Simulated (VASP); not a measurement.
# BiB in VASP: settings compared

Aim: see how the results for BiB move with the level of theory and the settings. Levels: PBE, r2SCAN. Tasks: single point.

Program: VASP 6.6.1. These are calculated values, not measurements. Logs are shortened: lines on timing, memory, paths and dates and some standing lists are left out, and cuts for length are marked.

## 1. The cell of the first run

It takes space group P6_3mc (No. 186, hexagonal). The conventional cell has a = 3.995 Å, b = 3.995 Å, c = 6.375 Å, α = 90.00°, β = 90.00°, γ = 120.00°. B (site symmetry 3m) has 4 Bi at 2.41 to 2.43 Å within 3.2 Å. Bi (site symmetry 3m) has 4 B at 2.41 to 2.43 Å within 3.2 Å.

## 2. Single point, PBE (biaxial xy strain +3.4%)

Input file INCAR:

```
SYSTEM = BiB
PREC = Accurate
ENCUT = 520
EDIFF = 1E-6
ISMEAR = -1
SIGMA = 0.02
LREAL = .False.
LASPH = .True.
NELM = 100
ALGO = Normal
ISIF = 2
LWAVE = .False.
LCHARG = .False.
GGA = PE
NBANDS = 26
```

Input file KPOINTS:

```
Automatic mesh
0
Gamma
  12 12 4
  0 0 0
```

Input file POSCAR:

```
BiB
1.0
    3.9950733185      0.0000000000      0.0000000000
   -1.9975366593      3.4598349838      0.0000000000
    0.0000000000      0.0000000000      6.3754468493
B Bi
2 2
Direct
    0.3333333333      0.6666666667     -0.0016780006
    0.6666666667      0.3333333333      0.4983219994
    0.3333333333      0.6666666667      0.3766780006
    0.6666666667      0.3333333333      0.8766780006
```

Potentials or basis: VASP PAW PBE potentials, release 64 (B, Bi_d).

On the command line:

```sh
$ cat potpaw_PBE.64/B/POTCAR potpaw_PBE.64/Bi_d/POTCAR > POTCAR
$ mpirun -np 1 vasp_std > vasp.out
```

OUTCAR:

```text
SYSTEM = BiB
   PREC = Accurate
   ENCUT = 520
   EDIFF = 1E-6
   ISMEAR = -1
   LREAL = .False.
   LASPH = .True.
   NELM = 100
   ISIF = 2
   GGA = PE

 ion  position               nearest neighbor table
   1  0.333  0.667  0.998-   3 2.41   4 2.43   4 2.43   4 2.43
   2  0.667  0.333  0.498-   4 2.41   3 2.43   3 2.43   3 2.43
   3  0.333  0.667  0.377-   1 2.41   2 2.43   2 2.43   2 2.43
   4  0.667  0.333  0.877-   2 2.41   1 2.43   1 2.43   1 2.43

  LATTYP: Found a hexagonal cell.
 ALAT       =     3.9950733185
 C/A-ratio  =     1.5958272455

  Lattice vectors:

 A1 = (   3.9950733185,   0.0000000000,   0.0000000000)
 A2 = (  -1.9975366593,   3.4598349838,   0.0000000000)
 A3 = (   0.0000000000,   0.0000000000,   6.3754468493)

Analysis of symmetry for initial positions (statically):
=====================================================================
 Subroutine PRICEL returns:
 Original cell was already a primitive cell.

 Routine SETGRP: Setting up the symmetry group for a
 hexagonal supercell.

 Subroutine GETGRP returns: Found 12 space group operations
 (whereof  6 operations were pure point group operations)
 out of a pool of 24 trial point group operations.

The static configuration has the point symmetry C_3v.
 The point group associated with its full space group is C_6v.

Analysis of symmetry for dynamics (positions and initial velocities):
=====================================================================
 Subroutine PRICEL returns:
 Original cell was already a primitive cell.

 Routine SETGRP: Setting up the symmetry group for a
 hexagonal supercell.

 Subroutine GETGRP returns: Found 12 space group operations
 (whereof  6 operations were pure point group operations)
 out of a pool of 24 trial point group operations.

The dynamic configuration has the point symmetry C_3v.
 The point group associated with its full space group is C_6v.

 Subroutine INISYM returns: Found 12 space group operations
 (whereof  6 operations are pure point group operations),
 and found     1 'primitive' translations

----------------------------------------------------------------------------------------

                                     Primitive cell

  volume of cell :      88.1233

  direct lattice vectors                    reciprocal lattice vectors
     3.995073318  0.000000000  0.000000000     0.250308297  0.144515563  0.000000000
    -1.997536659  3.459834984  0.000000000     0.000000000  0.289031126  0.000000000
     0.000000000  0.000000000  6.375446849     0.000000000  0.000000000  0.156851751

  length of vectors
     3.995073318  3.995073319  6.375446849     0.289031126  0.289031126  0.156851751

  position of ions in fractional coordinates (direct lattice)
     0.333333333  0.666666667  0.998321999
     0.666666667  0.333333333  0.498321999
     0.333333333  0.666666667  0.376678001
     0.666666667  0.333333333  0.876678001

  ion indices of the primitive-cell ions
   primitive index   ion index
                 1           1
                 2           2
                 3           3
                 4           4

----------------------------------------------------------------------------------------

 KPOINTS: Automatic mesh

Automatic generation of k-mesh.
 Grid dimensions read from file:
 generate k-points for:   12   12    4

 Generating k-lattice:

  Cartesian coordinates                     Fractional coordinates (reciprocal lattice)
     0.020859025  0.012042964  0.000000000     0.083333333  0.000000000  0.000000000
     0.000000000  0.024085927  0.000000000     0.000000000  0.083333333  0.000000000
     0.000000000  0.000000000  0.039212938     0.000000000  0.000000000  0.250000000

  Length of vectors
     0.024085927  0.024085927  0.039212938

  Shift w.r.t. Gamma in fractional coordinates (k-lattice)
     0.000000000  0.000000000  0.000000000

 Subroutine IBZKPT returns following result:
 ===========================================

 Found     57 irreducible k-points:

 Following reciprocal coordinates:
            Coordinates               Weight
  0.000000  0.000000  0.000000      1.000000
  0.083333  0.000000  0.000000      6.000000
  0.166667  0.000000  0.000000      6.000000
  0.250000  0.000000  0.000000      6.000000
  0.333333  0.000000  0.000000      6.000000
  0.416667 -0.000000  0.000000      6.000000
[... 16 lines left out ...]
  0.250000  0.000000  0.250000     12.000000
  0.333333  0.000000  0.250000     12.000000
 [... further k-points ...]
   k-points           NKPTS =     57   k-points in BZ     NKDIM =     57   number of bands    NBANDS=     26
   number of dos      NEDOS =    301   number of ions     NIONS =      4
   total plane-waves  NPLWV =  43200
   dimension x,y,z NGX =    30 NGY =   30 NGZ =   48
   dimension x,y,z NGXF=    60 NGYF=   60 NGZF=   96
   ions per type =               2   2
   NGX,Y,Z   is equivalent  to a cutoff of  12.48, 12.48, 12.52 a.u.
   NGXF,Y,Z  is equivalent  to a cutoff of  24.97, 24.97, 25.03 a.u.
 SYSTEM =  BiB
   PREC   = accura    normal or accurate (medium, high low for compatibility)
   ISTART =      0    job   : 0-new  1-cont  2-samecut
   ICHARG =      2    charge: 1-file 2-atom 10-const
   ISPIN  =      1    spin polarized calculation?
   LNONCOLLINEAR =      F non collinear calculations
   LSORBIT =      F    spin-orbit coupling
   LASPH  =      T    aspherical Exc in radial PAW
   ENCUT  =  520.0 eV  38.22 Ry    6.18 a.u.   7.43  7.43 11.85*2*pi/ulx,y,z
   NELM   =    100;   NELMIN=  2; NELMDL= -5     # of ELM steps
   EDIFF  = 0.1E-05   stopping-criterion for ELM
   LREAL  =      F    real-space projection
   EDIFFG = 0.1E-04   stopping-criterion for IOM
   NSW    =      0    number of steps for IOM
   IBRION =     -1    ionic relax: 0-MD 1-quasi-New 2-CG
   NFREE  =      0    steps in history (QN), initial steepest desc. (CG)
   ISIF   =      2    stress and relaxation
   ISYM   =      2    0-nonsym 1-usesym 2-fastsym
   POTIM  = 0.5000    time-step for ionic-motion
   TEBEG  =    0.0;   TEEND  =   0.0 temperature during run
   PSTRESS=    0.0 pullay stress
   NELECT =      36.0000    total number of electrons
   NUPDOWN=      -1.0000    fix difference up-down
   EMIN   =  10.00;   EMAX   =-10.00  energy-range for DOS
   EFERMI =   0.00;   METHOD = LEGACY
   ISMEAR =    -1;   SIGMA  =   0.02  broadening in eV -4-tet -1-fermi 0-gaus
   EFERMI_NEDOS =   21; number of points for ismear=-14 and -15
   IALGO  =     38    algorithm
   IMIX   =      4    mixing-type and parameters
     AMIX     =   0.40;   BMIX     =  1.00
     AMIX_MAG =   1.60;   BMIX_MAG =  1.00
  volume/ion in A,a.u.               =      22.03       148.67
  Fermi-wavevector in a.u.,A,eV,Ry     =   1.214727  2.295501 20.076241  1.475562
  Thomas-Fermi vector in A             =   2.350137
   LORBIT       =      0    0 simple, 1 ext, 2 COOP (PROOUT), +10 PAW based schemes
   GGA     = PE    functional components
   LHFCALC =     F    Hartree Fock is set to
   AEXX    =    0.0000 exact exchange contribution
   IVDW    =     0    specifies the selected vdW correction
   LEPSILON=     F    determine dielectric tensor
   LRPA    =     F    only Hartree local field effects (RPA)
 non-spin polarized calculation
  energy-cutoff  :      520.00
  volume of cell :       88.12
 maximum number of plane-waves:      2406
 NGX is ok and might be reduce to    30

 number of electron      35.9999991 magnetization

 Free energy of the ion-electron system (eV)
  ---------------------------------------------------
  ext. energy  EPLUGINS =         0.00000000
  ---------------------------------------------------
  free energy    TOTEN  =       -17.89040006 eV

  energy without entropy =      -17.89019981  energy(sigma->0) =      -17.89029994

 E-fermi :   6.3489     XC(G=0):  -9.7329

 val. band max:        6.3010725344   @ k =   0.0833   0.0000   0.0000
 cond. band min:       6.3565730519   @ k =   0.0000   0.0000   0.0000
 fundamental gap:      0.0555005175
 Fermi energy:         6.3489122937

 k-point     1 :       0.0000    0.0000    0.0000
  band No.  band energies     occupation
      1     -16.6126      2.00000
      2     -16.6122      2.00000
      3     -16.6070      2.00000
      4     -16.6070      2.00000
      5     -16.5969      2.00000
      6     -16.5969      2.00000
[... 18 lines left out ...]
     25      11.0877      0.00000
     26      12.1721      0.00000

 k-point     2 :       0.0833    0.0000    0.0000
  band No.  band energies     occupation
      1     -16.6141      2.00000
      2     -16.6118      2.00000
      3     -16.6058      2.00000
      4     -16.6049      2.00000
      5     -16.5942      2.00000
      6     -16.5939      2.00000
[... 18 lines left out ...]
     25      11.3380      0.00000
     26      12.6989      0.00000

 k-point     3 :       0.1667    0.0000    0.0000
  band No.  band energies     occupation
      1     -16.6195      2.00000
      2     -16.6095      2.00000
      3     -16.6025      2.00000
      4     -16.5997      2.00000
      5     -16.5870      2.00000
      6     -16.5861      2.00000
[... 18 lines left out ...]
     25      11.9806      0.00000
     26      12.6651      0.00000

 k-point     4 :       0.2500    0.0000    0.0000
  band No.  band energies     occupation
      1     -16.6258      2.00000
      2     -16.6085      2.00000
      3     -16.5977      2.00000
      4     -16.5951      2.00000
      5     -16.5776      2.00000
      6     -16.5758      2.00000
[... 18 lines left out ...]
     25      12.4802      0.00000
     26      12.8164      0.00000
[... 496 lines left out ...]
      1     -16.6187      2.00000
      2     -16.6125      2.00000
      3     -16.6009      2.00000
      4     -16.5984      2.00000
      5     -16.5900      2.00000
      6     -16.5885      2.00000
[... 18 lines left out ...]
     25      11.5822      0.00000
     26      12.5315      0.00000

 k-point    23 :       0.2500    0.0000    0.2500
  band No.  band energies     occupation
      1     -16.6243      2.00000
      2     -16.6136      2.00000
      3     -16.5955      2.00000
      4     -16.5920      2.00000
      5     -16.5823      2.00000
      6     -16.5782      2.00000
[... 18 lines left out ...]
     25      12.3906      0.00000
     26      12.4385      0.00000

 k-point    24 :       0.3333    0.0000    0.2500
  band No.  band energies     occupation
      1     -16.6292      2.00000
      2     -16.6154      2.00000
      3     -16.5918      2.00000
      4     -16.5883      2.00000
      5     -16.5764      2.00000
      6     -16.5685      2.00000
[... 18 lines left out ...]
     25      12.6834      0.00000
     26      13.1760      0.00000

 [... further k-points ...]
[... 5 lines left out ...]
  --------------------------------------------------------------------------------------
  -------------------------------------------------------------------------------------
  Total       -2.5345825     -2.5345825     -0.0805790      0.0000000      0.0000000     -0.0000000
  in kB      -46.0814615    -46.0814615     -1.4650136      0.0000000      0.0000000     -0.0000000
  external PRESSURE =     -31.2093122 kB  Pullay stress =       0.0000000 kB

 VOLUME and BASIS-vectors are now :
 -----------------------------------------------------------------------------
  energy-cutoff  :      520.00
  volume of cell :       88.12
      direct lattice vectors                 reciprocal lattice vectors
     3.995073318  0.000000000  0.000000000     0.250308297  0.144515563  0.000000000
    -1.997536659  3.459834984  0.000000000     0.000000000  0.289031126  0.000000000
     0.000000000  0.000000000  6.375446849     0.000000000  0.000000000  0.156851751

 POSITION                                       TOTAL-FORCE (eV/Angst)
 -----------------------------------------------------------------------------------
     -0.00000      2.30656      6.36475        -0.000000      0.000000      0.014112
      1.99754      1.15328      3.17703         0.000000      0.000000      0.014112
     -0.00000      2.30656      2.40149         0.000000     -0.000000     -0.014112
      1.99754      1.15328      5.58921        -0.000000      0.000000     -0.014112
 -----------------------------------------------------------------------------------
    total drift:                               -0.000000      0.000000     -0.000569

  FREE ENERGIE OF THE ION-ELECTRON SYSTEM (eV)
  ---------------------------------------------------
  free  energy   TOTEN  =       -17.8904000647 eV

  energy  without entropy=      -17.8901998090  energy(sigma->0) =      -17.89029994
```

Run time: 1.9 min. Hardware: 1 thread of Intel Xeon Platinum 8275CL at 3.00GHz (Skylake/Cascade Lake), shared host; peak memory 0.26 GiB.

Results:

```
Free energy            : -17.8904 eV
Pressure               : -3.1 GPa
Largest force          : 0.014 eV/Å
Band gap on the k mesh : zero (bands 18 and 19 overlap by 0.17 eV)
```

Forces on the atoms (eV/Å):
```
B    0.000  0.000  0.014
B    0.000  0.000  0.014
Bi   0.000  0.000 -0.014
Bi   0.000  0.000 -0.014
```

Caveat: the cell differs from its parent crystal (biaxial xy strain +3.4%); the cell stands under tension; the structure was generated, so it needn't be the stable form of BiB; spin-orbit coupling is left out, which moves the levels of the heavy elements.

## 3. Single point, PBE (uniaxial x strain -0.3%)

Input file INCAR:

```
  PREC = Accurate
  ENCUT = 520
  EDIFF = 1E-7
  ISMEAR = -1
  SIGMA = 0.02
  LREAL = F
  LASPH = T
  NELM = 100
  ALGO = Normal
  ISIF = 2
  LWAVE = F
  LCHARG = F
  GGA = PE
  NBANDS = 26
```

Input file KPOINTS:

```
regular mesh
0
Gamma
  12 12 4
```

Input file POSCAR:

```
BiB
1.0
    3.8535932185      0.0000000000      0.0000000000
   -1.9267966093      3.3476874541      0.0000000000
    0.0000000000      0.0000000000      6.3754468493
B Bi
2 2
Direct
    0.3334242309      0.6668484619      0.0003299104
    0.6665757691      0.3331515381      0.5003299104
    0.3335067644      0.6670135288      0.3746700896
    0.6664932356      0.3329864712      0.8746700896
```

Potentials or basis: VASP PAW PBE potentials, release 64 (B, Bi_d).

On the command line:

```sh
$ cat potpaw_PBE.64/B/POTCAR potpaw_PBE.64/Bi_d/POTCAR > POTCAR
$ mpirun -np 1 vasp_std > vasp.out
```

It took 3.3 min on 1 thread of Intel Xeon Platinum 8275CL at 3.00GHz (Skylake/Cascade Lake), shared host; peak memory 0.36 GiB.

Results (log left out):

* Free energy: -17.9507 eV
* Pressure: 1.5 GPa
* Band gap on the k mesh: 0.09 eV

Forces on the atoms (eV/Å):
```
B    0.000  0.001 -0.003
B    0.000 -0.001 -0.003
Bi   0.000  0.001  0.003
Bi   0.000 -0.001  0.003
```

Stress tensor (GPa, compression positive):
```
1.85 0.00 0.00
0.00 1.42 0.00
0.00 0.00 1.19
```

Levels at points of the mesh, in eV from the valence-band top:
| k point | band 14 | band 15 | band 16 | band 17 | band 18 | band 19 | band 20 | band 21 | band 22 | band 23 |
| --- | --- | --- | --- | --- | --- | --- | --- | --- | --- | --- |
| (0.00, 0.00, 0.00) | -1.74 | -1.71 | -0.25 | -0.02 | 0.00 | 0.09 | 0.34 | 2.54 | 2.55 | 2.95 |
| (0.50, 0.00, 0.00) | -6.73 | -5.15 | -3.56 | -3.17 | -1.75 | 0.59 | 1.62 | 3.14 | 4.08 | 4.76 |
| (0.00, 0.50, 0.00) | -6.73 | -5.15 | -3.53 | -3.18 | -1.72 | 0.63 | 1.66 | 3.15 | 4.11 | 4.75 |
| (0.00, 0.00, 0.50) | -4.86 | -1.05 | -1.05 | -1.02 | -1.02 | 0.76 | 0.76 | 3.65 | 3.65 | 3.67 |
| (0.50, 0.00, 0.50) | -7.82 | -2.88 | -2.88 | -2.81 | -2.81 | 0.59 | 0.59 | 2.31 | 2.31 | 6.19 |
| (0.00, 0.50, 0.50) | -7.82 | -2.88 | -2.88 | -2.78 | -2.78 | 0.61 | 0.61 | 2.32 | 2.32 | 6.21 |

Caveat: the cell differs from its parent crystal (uniaxial x strain -0.3%); the structure was generated, so it needn't be the stable form of BiB; spin-orbit coupling is left out, which moves the levels of the heavy elements. A k mesh can miss the band edges.

(Continued in part 2 of 2.)

The gap in the log of VASP goes by the Fermi energy; the results here count the filled bands.